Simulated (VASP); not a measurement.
A run of VASP 6.6.1:

File INCAR:

```
  PREC = Accurate
  ENCUT = 520
  EDIFF = 1E-6
  ISMEAR = -1
  SIGMA = 0.02
  LREAL = False
  LASPH = True
  NELM = 80
  ALGO = Normal
  ISIF = 2
  LWAVE = False
  LCHARG = False
  LDIPOL = True
  IDIPOL = 3
  DIPOL = 0.5 0.5 0.317
  GGA = PE
  NBANDS = 21
```

The input KPOINTS:

```
Automatic mesh
0
Gamma
  12 12 1
```

File POSCAR:

```
RuF2
1.0
    3.2631336991      0.0000000000      0.0000000000
   -1.6315668496      2.8259566794      0.0000000000
    0.0000000000      0.0000000000     28.4175832864
Ru F
1 2
Direct
    0.0000000000      0.0000000000      0.3167053267
    0.3333333333      0.6666666667      0.3513586094
    0.6666666667      0.3333333333      0.2820520441
```

Potentials or basis: VASP PAW PBE potentials, release 64 (Ru_pv, F).

Run with:

```sh
$ cat potpaw_PBE.64/Ru_pv/POTCAR potpaw_PBE.64/F/POTCAR > POTCAR
$ mpirun -np 1 vasp_std > vasp.out
```

Hardware: 1 thread of Oxide Virtual Turin-like Processor, on a shared host.

Question: Estimate the wall time of this run.

Answer: It took 3.8 min on 1 thread of Oxide Virtual Turin-like Processor (shared host), peak memory 0.35 GiB. Counts: scf iterations 22, k points 19.
